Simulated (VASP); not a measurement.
# Ca (P6_3/mmc) in VASP: a series of runs, part 3 of 3

VASP 6.6.1. The steps go on from the part before.

**4. Electric field gradients, PBEsol**

File INCAR:

```
PREC     = Accurate       # precision mode
ENCUT    = 520            # plane-wave cutoff, eV
EDIFF    = 1E-8           # SCF threshold, eV
ISMEAR   = -1             # smearing method
SIGMA    = 0.08           # smearing width, eV
LREAL    = False          # projectors in reciprocal space
LASPH    = True           # aspherical terms in the spheres
NELM     = 100            # most SCF steps
ALGO     = Normal         # electronic algorithm
ISIF     = 2              # what is computed and relaxed
LWAVE    = False          # write WAVECAR
LCHARG   = False          # write CHGCAR
GGA      = PS             # functional
LEFG     = True         
NBANDS   = 17             # bands
```

File KPOINTS:

```
Automatic mesh
0
Gamma
  11 11 6
```

File POSCAR:

```
Ca
1.0
    3.9799995206      0.0000000000      0.0000000000
   -1.9899997603      3.4467806919      0.0000000000
    0.0000000000      0.0000000000      6.5200000000
Ca
2
Direct
    0.3333333333      0.6666666667      0.2500000000
    0.6666666667      0.3333333333      0.7500000000
```

Potentials or basis: VASP PAW PBE potentials, release 64 (Ca_sv).

The run is started by

```
$ cat potpaw_PBE.64/Ca_sv/POTCAR > POTCAR
$ mpirun -np 1 vasp_std > vasp.out
```

OUTCAR:

```text
PREC = Accurate
   ENCUT = 520
   EDIFF = 1E-8
   ISMEAR = -1
   LREAL = False
   LASPH = True
   NELM = 100
   ISIF = 2
   GGA = PS

 ion  position               nearest neighbor table
   1  0.333  0.667  0.250-
   2  0.667  0.333  0.750-

  LATTYP: Found a hexagonal cell.
 ALAT       =     3.9799995206
 C/A-ratio  =     1.6381911521

  Lattice vectors:

 A1 = (   3.9799995206,   0.0000000000,   0.0000000000)
 A2 = (  -1.9899997603,   3.4467806919,   0.0000000000)
 A3 = (   0.0000000000,   0.0000000000,   6.5200000000)

Analysis of symmetry for initial positions (statically):
=====================================================================
 Subroutine PRICEL returns:
 Original cell was already a primitive cell.

 Routine SETGRP: Setting up the symmetry group for a
 hexagonal supercell.

 Subroutine GETGRP returns: Found 24 space group operations
 (whereof 12 operations were pure point group operations)
 out of a pool of 24 trial point group operations.

The static configuration has the point symmetry D_3d.
 The point group associated with its full space group is D_6h.

Analysis of symmetry for dynamics (positions and initial velocities):
=====================================================================
 Subroutine PRICEL returns:
 Original cell was already a primitive cell.

 Routine SETGRP: Setting up the symmetry group for a
 hexagonal supercell.

 Subroutine GETGRP returns: Found 24 space group operations
 (whereof 12 operations were pure point group operations)
 out of a pool of 24 trial point group operations.

The dynamic configuration has the point symmetry D_3d.
[... 158 lines left out ...]
      2     -40.2865      2.00000
      3     -21.4033      2.00000
      4     -21.3129      2.00000
      5     -21.3129      2.00000
      6     -21.2973      2.00000
[... 457 lines left out ...]
      4     -21.3475      2.00000
      5     -21.3431      2.00000
      6     -21.3238      2.00000
[... 9 lines left out ...]
     16       4.4415      0.00000
     17       4.6268      0.00000

 [... further k-points ...]

------------------------ aborting loop because EDIFF is reached ----------------------------------------

  FORCE on cell =-STRESS in cart. coord.  units (eV):
  Direction    XX          YY          ZZ          XY          YZ          ZX
  --------------------------------------------------------------------------------------
  -------------------------------------------------------------------------------------
  Total       -0.7962294     -0.7962294     -0.7679087      0.0000000      0.0000000      0.0000000
  in kB      -14.2627909    -14.2627909    -13.7554854      0.0000000      0.0000000      0.0000000
  external PRESSURE =     -14.0936891 kB  Pullay stress =       0.0000000 kB

 VOLUME and BASIS-vectors are now :
 -----------------------------------------------------------------------------
  energy-cutoff  :      520.00
  volume of cell :       89.44
      direct lattice vectors                 reciprocal lattice vectors
     3.979999521  0.000000000  0.000000000     0.251256312  0.145062899  0.000000000
    -1.989999760  3.446780692  0.000000000     0.000000000  0.290125798  0.000000000
     0.000000000  0.000000000  6.520000000     0.000000000  0.000000000  0.153374233

 POSITION                                       TOTAL-FORCE (eV/Angst)
 -----------------------------------------------------------------------------------
     -0.00000      2.29785      1.63000        -0.000000     -0.000000      0.000000
      1.99000      1.14893      4.89000         0.000000      0.000000      0.000000
 -----------------------------------------------------------------------------------
    total drift:                               -0.000000      0.000000     -0.000000

  FREE ENERGIE OF THE ION-ELECTRON SYSTEM (eV)
  ---------------------------------------------------
  free  energy   TOTEN  =        -4.2519008994 eV

  energy  without entropy=       -4.1998975775  energy(sigma->0) =       -4.22589924

 Electric field gradients (V/A^2)
---------------------------------------------------------------------
 ion       V_xx      V_yy      V_zz      V_xy      V_xz      V_yz
---------------------------------------------------------------------
   1       1.429     1.429    -2.858    -0.000     0.000    -0.000
   2       1.429     1.429    -2.858    -0.000    -0.000     0.000
---------------------------------------------------------------------

 Electric field gradients after diagonalization (V/A^2)
 (convention: |V_zz| > |V_xx| > |V_yy|)
----------------------------------------------------------------------
 ion       V_xx      V_yy      V_zz     asymmetry (V_yy - V_xx)/ V_zz
----------------------------------------------------------------------
   1       1.430     1.428    -2.858       0.000
   2       1.430     1.428    -2.858       0.000
----------------------------------------------------------------------

           NMR quadrupolar parameters

 Cq : quadrupolar parameter    Cq=e*Q*V_zz/h
 eta: asymmetry parameters     (V_yy - V_xx)/ V_zz
 Q  : nuclear electric quadrupole moment in mb (millibarn)
----------------------------------------------------------------------
 ion       Cq(MHz)       eta       Q (mb)
----------------------------------------------------------------------
   1      -0.007       0.000       1.000
   2      -0.007       0.000       1.000
----------------------------------------------------------------------
```

stdout:

```text
POSCAR found type information on POSCAR Ca
 POSCAR found :  1 types and       2 ions
 scaLAPACK will be used
 -----------------------------------------------------------------------------
|                                                                             |
|                                                                             |
|     You enforced a specific xc type in the INCAR file but a different       |
|     I HOPE YOU KNOW WHAT YOU ARE DOING!                                     |
|                                                                             |
 -----------------------------------------------------------------------------

 LDA part: xc-table for (Slater+PW92), standard interpolation
 POSCAR, INCAR and KPOINTS ok, starting setup
 FFT: planning ... GRIDC
 FFT: planning ... GRID_SOFT
 FFT: planning ... GRID
 WAVECAR not read
 entering main loop
ion   1

ion   2
```

Wall time 1.9 min (1 thread of Oxide Virtual Turin-like, shared host); peak memory 0.2 GiB.

Results:

```yaml
Free_energy: -4.2519 eV
Pressure: -1.4 GPa
Band_gap_on_the_k_mesh: zero (bands 10 and 11 overlap by 0.44 eV)
Largest_electric_field_gradient_by_atom: Ca -2.9 V/Å²
```

Electric field gradients, principal values (V/Å²):
| atom | least | middle | greatest (by size) |
| --- | --- | --- | --- |
| 1 Ca | 1.428 | 1.430 | -2.858 |
| 2 Ca | 1.428 | 1.430 | -2.858 |

Caveat: without QUAD_EFG the Cq values of the log hold for a quadrupole moment of 1 mb, not for the nuclei; the PAW data sets were made with another functional, which shifts forces and pressure a little.

**5. Electric field gradients, RPBE**

File INCAR:

```
ALGO = Normal
EDIFF = 1E-8
ENCUT = 520
GGA = RP
ISIF = 2
ISMEAR = -1
LASPH = True
LCHARG = False
LEFG = True
LREAL = False
LWAVE = False
NBANDS = 17
NELM = 100
PREC = Accurate
SIGMA = 0.08
```

File KPOINTS:

```
k-points
0
Gamma
  11 11 6
```

POSCAR is that of step 4.

Potentials or basis: VASP PAW PBE potentials, release 64 (Ca_sv).

The run is started by

```
$ cat potpaw_PBE.64/Ca_sv/POTCAR > POTCAR
$ mpirun -np 1 vasp_std > vasp.out
```

OUTCAR:

```text
EDIFF = 1E-8
   ENCUT = 520
   GGA = RP
   ISIF = 2
   ISMEAR = -1
   LASPH = True
   LREAL = False
   NELM = 100
   PREC = Accurate

 ion  position               nearest neighbor table
   1  0.333  0.667  0.250-
   2  0.667  0.333  0.750-

  LATTYP: Found a hexagonal cell.
 ALAT       =     3.9799995206
 C/A-ratio  =     1.6381911521

  Lattice vectors:

 A1 = (   3.9799995206,   0.0000000000,   0.0000000000)
 A2 = (  -1.9899997603,   3.4467806919,   0.0000000000)
 A3 = (   0.0000000000,   0.0000000000,   6.5200000000)
[... 691 lines left out ...]

  FREE ENERGIE OF THE ION-ELECTRON SYSTEM (eV)
  ---------------------------------------------------
  free  energy   TOTEN  =        -3.5103648839 eV

  energy  without entropy=       -3.4584274121  energy(sigma->0) =       -3.48439615

 Electric field gradients (V/A^2)
---------------------------------------------------------------------
 ion       V_xx      V_yy      V_zz      V_xy      V_xz      V_yz
---------------------------------------------------------------------
   1       1.518     1.517    -3.035    -0.000     0.000    -0.000
   2       1.518     1.517    -3.035    -0.000    -0.000     0.000
---------------------------------------------------------------------

 Electric field gradients after diagonalization (V/A^2)
 (convention: |V_zz| > |V_xx| > |V_yy|)
----------------------------------------------------------------------
 ion       V_xx      V_yy      V_zz     asymmetry (V_yy - V_xx)/ V_zz
----------------------------------------------------------------------
   1       1.518     1.517    -3.035       0.000
   2       1.518     1.517    -3.035       0.000
----------------------------------------------------------------------

           NMR quadrupolar parameters

 Cq : quadrupolar parameter    Cq=e*Q*V_zz/h
 eta: asymmetry parameters     (V_yy - V_xx)/ V_zz
 Q  : nuclear electric quadrupole moment in mb (millibarn)
----------------------------------------------------------------------
 ion       Cq(MHz)       eta       Q (mb)
----------------------------------------------------------------------
   1      -0.007       0.000       1.000
   2      -0.007       0.000       1.000
----------------------------------------------------------------------
```

OSZICAR:

```text
N       E                     dE             d eps       ncg     rms          rms(c)
DAV:   1     0.169991386813E+03    0.16999E+03   -0.10086E+04  2176   0.105E+03
DAV:   2     0.557070637903E+01   -0.16442E+03   -0.16248E+03  2488   0.313E+02
DAV:   3    -0.319987844567E+01   -0.87706E+01   -0.86969E+01  4231   0.528E+01
DAV:   4    -0.350032089062E+01   -0.30044E+00   -0.29990E+00  2768   0.104E+01
DAV:   5    -0.351566710666E+01   -0.15346E-01   -0.15340E-01  3678   0.149E+00    0.323E+00
DAV:   6    -0.350885376477E+01    0.68133E-02   -0.29967E-02  2787   0.160E+00    0.199E+00
DAV:   7    -0.351128579203E+01   -0.24320E-02   -0.42453E-02  2748   0.210E+00    0.146E-01
DAV:   8    -0.351030690095E+01    0.97889E-03   -0.43190E-03  2727   0.566E-01    0.268E-02
DAV:   9    -0.351036042092E+01   -0.53520E-04   -0.31322E-04  4196   0.881E-02    0.210E-02
DAV:  10    -0.351036808451E+01   -0.76636E-05   -0.49356E-05  2754   0.641E-02    0.809E-03
DAV:  11    -0.351036451381E+01    0.35707E-05   -0.42325E-06  3622   0.191E-02    0.329E-03
DAV:  12    -0.351036461864E+01   -0.10482E-06   -0.24412E-07  3991   0.304E-03    0.908E-04
DAV:  13    -0.351036496035E+01   -0.34172E-06   -0.55582E-08  3078   0.172E-03    0.380E-04
DAV:  14    -0.351036489226E+01    0.68096E-07   -0.31178E-09  2101   0.458E-04    0.977E-05
DAV:  15    -0.351036488388E+01    0.83796E-08   -0.65047E-10  1973   0.201E-04
   1 F= -.35103649E+01 E0= -.34843961E+01  d E =-.519375E-01
```

Run time: 2.5 min. Hardware: 1 thread of Oxide Virtual Turin-like, shared host; peak memory 0.2 GiB.

Results:

| Item | Value |
| --- | --- |
| Free energy | -3.5104 eV |
| Pressure | 0.0 GPa |
| Band gap on the k mesh | zero (bands 10 and 11 overlap by 0.48 eV) |
| Largest electric field gradient by atom | Ca -3.0 V/Å² |

Electric field gradients, principal values (V/Å²):
```
atom  least  middle  greatest (by size)
1 Ca  1.517   1.518              -3.035
2 Ca  1.517   1.518              -3.035
```

Caveat: without QUAD_EFG the Cq values of the log hold for a quadrupole moment of 1 mb, not for the nuclei; the PAW data sets were made with another functional, which shifts forces and pressure a little.

**6. The runs side by side**

```tsv
level	potentials or basis	cell	smearing	gap on the mesh (eV)	pressure (GPa)
PBE	VASP PAW PBE potentials, release 64 (Ca_sv)	a = 3.950, b = 3.950, c = 6.618 Å, angles 90.0, 90.0, 120.0°, 2 atoms	tetrahedron	none	-0.9
LDA	VASP PAW LDA potentials, release 64 (Ca_sv)	a = 3.980, b = 3.980, c = 6.520 Å, angles 90.0, 90.0, 120.0°, 2 atoms	fermi-dirac 0.08 eV	none	-2.3
PBEsol	VASP PAW PBE potentials, release 64 (Ca_sv)	a = 3.980, b = 3.980, c = 6.520 Å, angles 90.0, 90.0, 120.0°, 2 atoms	fermi-dirac 0.08 eV	none	-1.4
RPBE	VASP PAW PBE potentials, release 64 (Ca_sv)	a = 3.980, b = 3.980, c = 6.520 Å, angles 90.0, 90.0, 120.0°, 2 atoms	fermi-dirac 0.08 eV	none	0.0
```

Alike in all rows: task electric field gradients; no spin polarisation; k mesh 11 × 11 × 6; cutoff (eV) 520.

Caveats: the PAW data sets were made with another functional, which shifts forces and pressure a little (at least some runs); tetrahedron occupations give inexact forces and stress in metals (at least some runs).

Absolute energies hang on the potentials; compare differences alone.
